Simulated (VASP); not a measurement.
# FeNi (P4/mmm) in VASP: further runs

The runs below take FeNi through single point, with PBEsol.

Everything below comes from runs of VASP 6.6.1. Logs are shortened: lines on timing, memory, paths and dates and some standing lists are left out, and cuts for length are marked.

## (1) The cell of the first run

The structure is tetragonal, space group P4/mmm (No. 123). The conventional cell has a = 2.493 Å, b = 2.493 Å, c = 3.512 Å, α = 90.00°, β = 90.00°, γ = 90.00°. Within 3.3 Å of Fe (site symmetry 4/mmm) lie 8 Ni at 2.49 Å and 4 Fe at 2.49 Å. Ni (site symmetry 4/mmm) has 8 Fe at 2.49 Å and 4 Ni at 2.49 Å within 3.3 Å.

## (2) Single point, PBEsol, collinear spin, ferromagnetic start (biaxial strain in the a-b plane: +1.0 %)

Contents of INCAR:

```
SYSTEM = FeNi
PREC     = Accurate       ! precision mode
ENCUT    = 520            ! plane-wave cutoff, eV
EDIFF    = 1E-7           ! SCF threshold, eV
ISMEAR   = 0              ! smearing method
SIGMA    = 0.1            ! smearing width, eV
LREAL    = .FALSE.        ! projectors in reciprocal space
LASPH    = .TRUE.         ! aspherical terms in the spheres
NELM     = 150            ! most SCF steps
ALGO     = Normal         ! electronic algorithm
ISIF     = 2              ! what is computed and relaxed
LWAVE    = .FALSE.        ! write WAVECAR
LCHARG   = .FALSE.        ! write CHGCAR
ISPIN    = 2              ! spin polarisation
MAGMOM   = 2.79 0.75      ! initial moments
LORBIT   = 11             ! projections on sites
LMAXMIX  = 4              ! l up to which the mixer works
GGA      = PS             ! functional
NBANDS   = 20             ! bands
```

Contents of KPOINTS:

```
regular mesh
0
G
  16 16 12
  0 0 0
```

Contents of POSCAR:

```
FeNi
1.0
    2.4928252431      0.0000000000      0.0000000000
    0.0000000000      2.4928252431      0.0000000000
    0.0000000000      0.0000000000      3.5117367464
Fe Ni
1 1
Direct
    0.0000000000      0.0000000000      0.0000000000
    0.5000000000      0.5000000000      0.5000000000
```

Potentials or basis: VASP PAW PBE potentials, release 64 (Fe, Ni).

Launch:

```
cat potpaw_PBE.64/Fe/POTCAR potpaw_PBE.64/Ni/POTCAR > POTCAR
mpirun -np 1 vasp_std > vasp.out
```

OUTCAR:

```text
SYSTEM = FeNi
   PREC = Accurate
   ENCUT = 520
   EDIFF = 1E-7
   ISMEAR = 0
   LREAL = .FALSE.
   LASPH = .TRUE.
   NELM = 150
   ISIF = 2
   ISPIN = 2
   LORBIT = 11
   GGA = PS

 ion  position               nearest neighbor table
   1  0.000  0.000  0.000-   2 2.49   2 2.49   2 2.49   2 2.49   2 2.49   2 2.49   2 2.49   2 2.49

   2  0.500  0.500  0.500-   1 2.49   1 2.49   1 2.49   1 2.49   1 2.49   1 2.49   1 2.49   1 2.49

  LATTYP: Found a simple tetragonal cell.
 ALAT       =     2.4928252431
 C/A-ratio  =     1.4087376386

  Lattice vectors:

 A1 = (   2.4928252431,   0.0000000000,   0.0000000000)
 A2 = (   0.0000000000,   2.4928252431,   0.0000000000)
 A3 = (   0.0000000000,   0.0000000000,   3.5117367464)

Analysis of symmetry for initial positions (statically):
=====================================================================
 Subroutine PRICEL returns:
 Original cell was already a primitive cell.

 Routine SETGRP: Setting up the symmetry group for a
 simple tetragonal supercell.

 Subroutine GETGRP returns: Found 16 space group operations
 (whereof 16 operations were pure point group operations)
 out of a pool of 16 trial point group operations.

The static configuration has the point symmetry D_4h.

Analysis of symmetry for dynamics (positions and initial velocities):
=====================================================================
 Subroutine PRICEL returns:
 Original cell was already a primitive cell.

 Routine SETGRP: Setting up the symmetry group for a
 simple tetragonal supercell.

 Subroutine GETGRP returns: Found 16 space group operations
 (whereof 16 operations were pure point group operations)
 out of a pool of 16 trial point group operations.

The dynamic configuration has the point symmetry D_4h.

Analysis of structural, dynamic, and magnetic symmetry:
=====================================================================
 Subroutine PRICEL returns:
 Original cell was already a primitive cell.

 Routine SETGRP: Setting up the symmetry group for a
 simple tetragonal supercell.

 Subroutine GETGRP returns: Found 16 space group operations
 (whereof 16 operations were pure point group operations)
 out of a pool of 16 trial point group operations.

The overall configuration has the point symmetry D_4h.

 Subroutine INISYM returns: Found 16 space group operations
 (whereof 16 operations are pure point group operations),
 and found     1 'primitive' translations

----------------------------------------------------------------------------------------

                                     Primitive cell

  volume of cell :      21.8226

  direct lattice vectors                    reciprocal lattice vectors
     2.492825243  0.000000000  0.000000000     0.401151265  0.000000000  0.000000000
     0.000000000  2.492825243  0.000000000     0.000000000  0.401151265  0.000000000
     0.000000000  0.000000000  3.511736746     0.000000000  0.000000000  0.284759386

  length of vectors
     2.492825243  2.492825243  3.511736746     0.401151265  0.401151265  0.284759386

  position of ions in fractional coordinates (direct lattice)
     0.000000000  0.000000000  0.000000000
     0.500000000  0.500000000  0.500000000

  ion indices of the primitive-cell ions
   primitive index   ion index
                 1           1
                 2           2

----------------------------------------------------------------------------------------

 KPOINTS: regular mesh

Automatic generation of k-mesh.
 Grid dimensions read from file:
 generate k-points for:   16   16   12

 Generating k-lattice:

  Cartesian coordinates                     Fractional coordinates (reciprocal lattice)
     0.025071954  0.000000000  0.000000000     0.062500000  0.000000000  0.000000000
     0.000000000  0.025071954  0.000000000     0.000000000  0.062500000  0.000000000
     0.000000000  0.000000000  0.023729949     0.000000000  0.000000000  0.083333333

  Length of vectors
     0.025071954  0.025071954  0.023729949

  Shift w.r.t. Gamma in fractional coordinates (k-lattice)
     0.000000000  0.000000000  0.000000000

 Subroutine IBZKPT returns following result:
 ===========================================

 Found    315 irreducible k-points:

 Following reciprocal coordinates:
            Coordinates               Weight
  0.000000  0.000000  0.000000      1.000000
  0.062500  0.000000  0.000000      4.000000
  0.125000  0.000000  0.000000      4.000000
  0.187500  0.000000  0.000000      4.000000
  0.250000  0.000000  0.000000      4.000000
  0.312500  0.000000  0.000000      4.000000
[... 16 lines left out ...]
  0.437500  0.125000  0.000000      8.000000
  0.500000  0.125000  0.000000      4.000000
 [... further k-points ...]
   k-points           NKPTS =    315   k-points in BZ     NKDIM =    315   number of bands    NBANDS=     20
   number of dos      NEDOS =    301   number of ions     NIONS =      2
   total plane-waves  NPLWV =  11200
   dimension x,y,z NGX =    20 NGY =   20 NGZ =   28
   dimension x,y,z NGXF=    40 NGYF=   40 NGZF=   56
   ions per type =               1   1
   NGX,Y,Z   is equivalent  to a cutoff of  13.34, 13.34, 13.26 a.u.
   NGXF,Y,Z  is equivalent  to a cutoff of  26.68, 26.68, 26.51 a.u.
 SYSTEM =  FeNi
   PREC   = accura    normal or accurate (medium, high low for compatibility)
   ISTART =      0    job   : 0-new  1-cont  2-samecut
   ICHARG =      2    charge: 1-file 2-atom 10-const
   ISPIN  =      2    spin polarized calculation?
   LNONCOLLINEAR =      F non collinear calculations
   LSORBIT =      F    spin-orbit coupling
   LASPH  =      T    aspherical Exc in radial PAW
   ENCUT  =  520.0 eV  38.22 Ry    6.18 a.u.   4.64  4.64  6.53*2*pi/ulx,y,z
   NELM   =    150;   NELMIN=  2; NELMDL= -5     # of ELM steps
   EDIFF  = 0.1E-06   stopping-criterion for ELM
   LREAL  =      F    real-space projection
   EDIFFG = 0.1E-05   stopping-criterion for IOM
   NSW    =      0    number of steps for IOM
   IBRION =     -1    ionic relax: 0-MD 1-quasi-New 2-CG
   NFREE  =      0    steps in history (QN), initial steepest desc. (CG)
   ISIF   =      2    stress and relaxation
   ISYM   =      2    0-nonsym 1-usesym 2-fastsym
   POTIM  = 0.5000    time-step for ionic-motion
   TEBEG  =    0.0;   TEEND  =   0.0 temperature during run
   PSTRESS=    0.0 pullay stress
   NELECT =      18.0000    total number of electrons
   NUPDOWN=      -1.0000    fix difference up-down
   EMIN   =  10.00;   EMAX   =-10.00  energy-range for DOS
   EFERMI =   0.00;   METHOD = LEGACY
   ISMEAR =     0;   SIGMA  =   0.10  broadening in eV -4-tet -1-fermi 0-gaus
   EFERMI_NEDOS =   21; number of points for ismear=-14 and -15
   IALGO  =     38    algorithm
   IMIX   =      4    mixing-type and parameters
     AMIX     =   0.40;   BMIX     =  1.00
     AMIX_MAG =   1.60;   BMIX_MAG =  1.00
  volume/ion in A,a.u.               =      10.91        73.63
  Fermi-wavevector in a.u.,A,eV,Ry     =   1.535314  2.901322 32.071492  2.357188
  Thomas-Fermi vector in A             =   2.642120
   LORBIT       =     11    0 simple, 1 ext, 2 COOP (PROOUT), +10 PAW based schemes
   GGA     = PS    functional components
   LHFCALC =     F    Hartree Fock is set to
   AEXX    =    0.0000 exact exchange contribution
   IVDW    =     0    specifies the selected vdW correction
   LEPSILON=     F    determine dielectric tensor
   LRPA    =     F    only Hartree local field effects (RPA)
 spin polarized calculation
 Gauss-broadening in eV      SIGMA  =   0.10
  energy-cutoff  :      520.00
  volume of cell :       21.82
 maximum number of plane-waves:       606
 NGX is ok and might be reduce to    20

 number of electron      18.0000002 magnetization       3.2097693

 Free energy of the ion-electron system (eV)
  ---------------------------------------------------
  ext. energy  EPLUGINS =         0.00000000
  ---------------------------------------------------
  free energy    TOTEN  =       -15.16048933 eV

  energy without entropy =      -15.15395180  energy(sigma->0) =      -15.15722057

 E-fermi :   7.7826     XC(G=0): -13.4570

 val. band max:        7.7803240932   @ k =   0.1875   0.0625   0.4167
 cond. band min:       7.7870957893   @ k =   0.3125   0.1875   0.0000
 fundamental gap:      0.0067716961
 Fermi energy:         7.7825523952

 spin component 1

 k-point     1 :       0.0000    0.0000    0.0000
  band No.  band energies     occupation
      1      -1.3024      1.00000
      2       2.5314      1.00000
      3       3.2078      1.00000
      4       5.1592      1.00000
      5       5.1592      1.00000
      6       5.2052      1.00000
[... 12 lines left out ...]
     19      35.1121      0.00000
     20      35.1213      0.00000

 k-point     2 :       0.0625    0.0000    0.0000
  band No.  band energies     occupation
      1      -1.1991      1.00000
      2       2.5878      1.00000
      3       3.2475      1.00000
      4       5.1262      1.00000
      5       5.1828      1.00000
      6       5.2359      1.00000
[... 12 lines left out ...]
     19      33.8348      0.00000
     20      34.4402      0.00000
[... 465 lines left out ...]
      3       4.1098      1.00000
      4       4.3686      1.00000
      5       4.3911      1.00000
      6       4.8702      1.00000
[... 12 lines left out ...]
     19      34.4496      0.00000
     20      34.9075      0.00000

 k-point    24 :       0.5000    0.1250    0.0000
  band No.  band energies     occupation
      1       3.4062      1.00000
      2       3.4442      1.00000
      3       4.0746      1.00000
      4       4.3404      1.00000
      5       4.5738      1.00000
      6       4.6595      1.00000
[... 12 lines left out ...]
     19      35.3953      0.00000
     20      35.4837      0.00000

 [... further k-points ...]

 spin component 2

 k-point     1 :       0.0000    0.0000    0.0000
  band No.  band energies     occupation
      1      -1.1521      1.00000
      2       3.6304      1.00000
      3       4.3366      1.00000
      4       6.3522      1.00000
      5       6.3522      1.00000
      6       6.8325      1.00000
[... 12 lines left out ...]
     19      35.3537      0.00000
     20      35.3553      0.00000

 k-point     2 :       0.0625    0.0000    0.0000
  band No.  band energies     occupation
      1      -1.0485      1.00000
      2       3.6900      1.00000
      3       4.3727      1.00000
      4       6.3061      1.00000
      5       6.3723      1.00000
      6       6.8672      1.00000
[... 12 lines left out ...]
     19      34.1000      0.00000
     20      34.7885      0.00000
[... 465 lines left out ...]
      3       5.1112      1.00000
      4       5.4191      1.00000
      5       5.7071      1.00000
      6       6.3128      1.00000
[... 12 lines left out ...]
     19      34.6897      0.00000
     20      35.0926      0.00000

 k-point    24 :       0.5000    0.1250    0.0000
  band No.  band energies     occupation
      1       3.8855      1.00000
      2       4.1547      1.00000
      3       5.0700      1.00000
      4       5.5165      1.00000
      5       5.6688      1.00000
      6       6.2440      1.00000
[... 12 lines left out ...]
     19      35.5153      0.00000
     20      35.5582      0.00000

 [... further k-points ...]
[... 5 lines left out ...]
  --------------------------------------------------------------------------------------
  -------------------------------------------------------------------------------------
  Total       -0.4324292     -0.4324292     -0.1440100      0.0000000      0.0000000      0.0000000
  in kB      -31.7482645    -31.7482645    -10.5729852      0.0000000      0.0000000      0.0000000
  external PRESSURE =     -24.6898381 kB  Pullay stress =       0.0000000 kB

 VOLUME and BASIS-vectors are now :
 -----------------------------------------------------------------------------
  energy-cutoff  :      520.00
  volume of cell :       21.82
      direct lattice vectors                 reciprocal lattice vectors
     2.492825243  0.000000000  0.000000000     0.401151265  0.000000000  0.000000000
     0.000000000  2.492825243  0.000000000     0.000000000  0.401151265  0.000000000
     0.000000000  0.000000000  3.511736746     0.000000000  0.000000000  0.284759386

 POSITION                                       TOTAL-FORCE (eV/Angst)
 -----------------------------------------------------------------------------------
      0.00000      0.00000      0.00000         0.000000      0.000000      0.000000
      1.24641      1.24641      1.75587         0.000000      0.000000      0.000000
 -----------------------------------------------------------------------------------
    total drift:                               -0.000000      0.000000      0.000000

  FREE ENERGIE OF THE ION-ELECTRON SYSTEM (eV)
  ---------------------------------------------------
  free  energy   TOTEN  =       -15.1604893263 eV

  energy  without entropy=      -15.1539518045  energy(sigma->0) =      -15.15722057

 total charge

# of ion       s       p       d       tot
------------------------------------------
    1        0.489   0.533   6.215   7.237
    2        0.532   0.565   8.324   9.421
--------------------------------------------------
tot          1.021   1.098  14.539  16.658

 magnetization (x)

# of ion       s       p       d       tot
------------------------------------------
    1       -0.001  -0.020   2.600   2.579
    2       -0.027  -0.061   0.710   0.621
--------------------------------------------------
tot         -0.028  -0.081   3.309   3.200
```

It took 5 min on 1 thread of Intel Xeon Platinum 8375C at 2.90GHz (Ice Lake), shared host; peak memory 0.32 GiB.

Results:

```yaml
Free_energy: -15.1605 eV
Pressure: -2.5 GPa
Net_moment: 3.21 μB per cell
Site_moments: Fe +2.58; Ni +0.62 μB
Valence_electrons_inside_the_program's_atomic_spheres: Fe 7.24; Ni 9.42
```

Stress tensor (GPa, compression positive):
```
-3.17  0.00  0.00
 0.00 -3.17  0.00
 0.00  0.00 -1.06
```

Levels at points of the mesh, in eV from the Fermi level:
Spin up:
| k point | band 8 | band 9 | band 10 | band 11 | band 12 | band 13 | band 14 | band 15 |
| --- | --- | --- | --- | --- | --- | --- | --- | --- |
| (0.00, 0.00, 0.00) | -1.44 | -0.62 | -0.38 | -0.38 | 2.46 | 9.63 | 14.71 | 14.71 |
| (0.50, 0.00, 0.00) | -1.84 | -1.49 | -1.39 | 0.76 | 1.42 | 11.75 | 11.75 | 12.71 |
| (0.50, 0.50, 0.00) | -0.38 | -0.38 | -0.01 | 2.39 | 2.39 | 9.32 | 9.73 | 14.26 |
| (0.00, 0.00, 0.50) | -1.69 | -1.66 | -1.66 | -1.05 | -1.02 | 19.06 | 19.06 | 19.49 |
| (0.50, 0.00, 0.50) | -0.65 | -0.53 | -0.50 | -0.43 | -0.32 | 5.87 | 6.41 | 21.51 |
| (0.50, 0.50, 0.50) | -1.60 | -0.69 | -0.01 | 7.88 | 7.88 | 7.96 | 7.96 | 9.92 |
Spin down:
```csv
k point,band 6,band 7,band 8,band 9,band 10,band 11
"(0.00, 0.00, 0.00)",-0.95,-0.49,0.34,1.72,1.72,2.06
"(0.50, 0.00, 0.00)",-1.25,-1.05,-0.80,0.74,1.23,1.54
"(0.50, 0.50, 0.00)",0.66,1.47,1.47,1.76,2.50,2.54
"(0.00, 0.00, 0.50)",-1.01,-1.01,-0.42,0.24,0.86,0.86
"(0.50, 0.00, 0.50)",-0.61,-0.38,-0.15,0.52,1.45,1.67
"(0.50, 0.50, 0.50)",-1.64,-0.82,0.31,1.19,2.50,8.52
```

Caveat: the cell differs from its parent crystal (biaxial strain in the a-b plane: +1.0 %); the PAW data sets were made with another functional, which shifts forces and pressure a little.

## (3) Single point, PBEsol, collinear spin, ferromagnetic start (biaxial strain in the a-b plane: +3.0 %, then relaxed in part)

Contents of INCAR:

```
PREC = Accurate
ENCUT = 520
EDIFF = 1E-6
ISMEAR = 0
SIGMA = 0.1
LREAL = F
LASPH = T
NELM = 150
ALGO = Normal
ISIF = 2
LWAVE = F
LCHARG = F
ISPIN = 2
MAGMOM = 2.79 0.75
LORBIT = 11
LMAXMIX = 4
GGA = PS
NBANDS = 20
```

Contents of KPOINTS:

```
Automatic mesh
0
Gamma
  16 16 12
```

Contents of POSCAR:

```
FeNi
1.0
    2.5421881192      0.0000000000      0.0000000000
    0.0000000000      2.5421881192      0.0000000000
    0.0000000000      0.0000000000      3.4285039448
Fe Ni
1 1
Direct
    0.0000000000      0.0000000000      0.0000000000
    0.5000000000      0.5000000000      0.5000000000
```

Potentials or basis: VASP PAW PBE potentials, release 64 (Fe, Ni).

Launch:

```
cat potpaw_PBE.64/Fe/POTCAR potpaw_PBE.64/Ni/POTCAR > POTCAR
mpirun -np 1 vasp_std > vasp.out
```

It took 3.8 min on 1 thread of Intel Xeon Platinum 8375C at 2.90GHz (Ice Lake), shared host; peak memory 0.32 GiB.

The run converged. Its results:

```yaml
Free_energy: -15.1329 eV
Pressure: -4.8 GPa
Net_moment: 3.28 μB per cell
Site_moments: Fe +2.62; Ni +0.66 μB
Valence_electrons_inside_the_program's_atomic_spheres: Fe 7.20; Ni 9.40
```

Stress tensor (GPa, compression positive):
```
-7.29  0.00  0.00
 0.00 -7.29  0.00
 0.00  0.00  0.08
```

Levels at points of the mesh, in eV from the Fermi level:
Spin up:
```csv
k point,band 8,band 9,band 10,band 11,band 12,band 13,band 14,band 15
"(0.00, 0.00, 0.00)",-1.47,-0.72,-0.46,-0.46,3.09,10.18,13.80,13.80
"(0.50, 0.00, 0.00)",-1.95,-1.59,-1.51,0.49,1.14,12.00,12.03,13.07
"(0.50, 0.50, 0.00)",-0.39,-0.39,-0.25,1.98,1.98,8.74,9.13,14.49
"(0.00, 0.00, 0.50)",-1.81,-1.80,-1.80,-1.22,-1.19,18.38,18.38,18.81
"(0.50, 0.00, 0.50)",-0.67,-0.66,-0.56,-0.47,-0.36,5.71,6.20,21.16
"(0.50, 0.50, 0.50)",-1.64,-0.89,-0.25,7.71,7.71,7.75,7.75,9.47
```
Spin down:
| k point | band 5 | band 6 | band 7 | band 8 | band 9 | band 10 | band 11 | band 12 |
| --- | --- | --- | --- | --- | --- | --- | --- | --- |
| (0.00, 0.00, 0.00) | -1.52 | -0.75 | -0.65 | 0.47 | 1.65 | 1.65 | 1.93 | 3.28 |
| (0.50, 0.00, 0.00) | -1.35 | -1.33 | -1.00 | -0.88 | 0.64 | 1.11 | 1.31 | 3.36 |
| (0.50, 0.50, 0.00) | 0.16 | 0.62 | 1.50 | 1.50 | 1.66 | 2.12 | 2.12 | 2.32 |
| (0.00, 0.00, 0.50) | -1.24 | -1.11 | -1.11 | -0.55 | 0.48 | 0.72 | 0.72 | 1.81 |
| (0.50, 0.00, 0.50) | -1.53 | -0.43 | -0.40 | -0.19 | 0.38 | 1.45 | 1.62 | 1.79 |
| (0.50, 0.50, 0.50) | -1.71 | -1.71 | -0.80 | 0.16 | 1.22 | 2.32 | 8.32 | 8.32 |

Caveat: the cell differs from its parent crystal (biaxial strain in the a-b plane: +3.0 %, then relaxed in part); the stress differs along the axes, from -7 to 0 GPa; the PAW data sets were made with another functional, which shifts forces and pressure a little.

(Continued in part 2 of 2.)
